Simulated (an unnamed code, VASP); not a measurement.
# GaH: VASP beside the unnamed code

```
Ga H
1.0
     2.80749    0.00000    0.00000
    -1.40374    2.43136    0.00000
     0.00000    0.00000    3.46867
Ga H
1 1
Direct
  0.00000 0.00000 0.00000
  0.00000 0.00000 0.50000
```

Alike in both runs: functional PBE; k mesh 6 × 6 × 4; occupations gaussian, width 0.15 eV; no spin polarisation.

The unnamed code relaxed the structure, and its values are those at the end. VASP's run is a single point on that final structure, the one shown.

```csv
,VASP,unnamed code
version,VASP 6.6.1,unnamed code
potentials or method,"VASP PAW PBE potentials, release 64 (Ga_d, H)","scalar-relativistic, plane waves, PAW"
plane-wave cutoff (eV),520,420
valence electrons in the cell,14,14
```

|  | VASP | unnamed code | unnamed code less VASP |
| --- | --- | --- | --- |
| gap on the k mesh at the Fermi level (eV) | none | none | - |
| pressure (GPa) | -0.1 | -0.1 | -0.02 |

A gap of «none» marks a metal or a gap that the smearing closes.

The k mesh is coarse, so the values compare programs but aren't converged.

Run times:

|  | VASP | unnamed code |
| --- | --- | --- |
| wall time | not given | 2.6 s |
| run on | 1 core | 1 thread |
| processor | Intel Xeon 8259CL | Arm Neoverse V1 |
| launch command | `mpirun -np 1 vasp_std > vasp.out` | `dft run input.yaml --threads 1 --pin off --max-ram 2560MiB --backend cpu --events-out ev --progress --plain --runs-dir out` |

Each time is that of a single run on a shared host, so it is rough. The unnamed code's time covers its whole relaxation, of 4 steps. The unnamed code was a development build. These times show the scale of the cost.
